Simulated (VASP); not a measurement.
Set up this calculation in VASP 6.6.1, as the native input.

```yaml
Task: relaxation of the atoms
Functional: PBE
Potentials_or_basis: VASP PAW PBE potentials, release 64 (W_sv, S)
Cutoff: 520 eV
k_mesh: 9 × 9 × 1
Occupations: gaussian, width 0.1 eV
Spin: no spin polarisation
Dipole_correction: yes
Atoms_held_fixed_from_0: "[0, 1, 2, 3]"
Further_INCAR_settings: ALGO = Normal; EDIFF = 1e-07; IBRION = 2; EDIFFG = -0.025; NSW = 36
```

The structure of W3S lies in POSCAR:

```
W3S
1.0
    2.8545944806      0.0000000000      0.0000000000
   -1.4272972403      2.4721513377      0.0000000000
    0.0000000000      0.0000000000     20.1971108355
W S
3 1
Selective dynamics
Direct
    0.6666666667      0.3333333333      0.1980481284  F F F
    0.3333333333      0.6666666667      0.3143337982  F F F
    0.0000000000      0.0000000000      0.4306116309  F F F
    0.6666666667      0.3333333333      0.5137615359  F F T
```

These files were run (other wordings do the same):

INCAR

```
SYSTEM = W3S
PREC = Accurate
ENCUT = 520
EDIFF = 1E-7
ISMEAR = 0
SIGMA = 0.1
LREAL = .False.
LASPH = .True.
NELM = 100
ALGO = Normal
ISIF = 2
LWAVE = .False.
LCHARG = .False.
LDIPOL = .True.
IDIPOL = 3
DIPOL = 0.5 0.5 0.364
GGA = PE
IBRION = 2
NSW = 36
EDIFFG = -0.025
```

KPOINTS

```
regular mesh
0
Gamma
  9 9 1
  0 0 0
```

Potentials or basis: VASP PAW PBE potentials, release 64 (W_sv, S).

The run is started by

```console
$ cat potpaw_PBE.64/W_sv/POTCAR potpaw_PBE.64/S/POTCAR > POTCAR
$ mpirun -np 1 vasp_std > vasp.out
```

Results of the run:

```
Energy gained by relaxing : 1.1 meV/atom
Ionic steps               : 3
Band gap on the k mesh    : zero (band 24 reaches 2.13 eV, above the bottom of band 25 at 1.87 eV)
```

Caveat: spin-orbit coupling is left out, which moves the levels of the heavy elements.

It took 82 s on 1 thread of Intel(R) Xeon(R) 6975P-C (Granite Rapids), with other jobs on the host, peak memory 0.29 GiB.
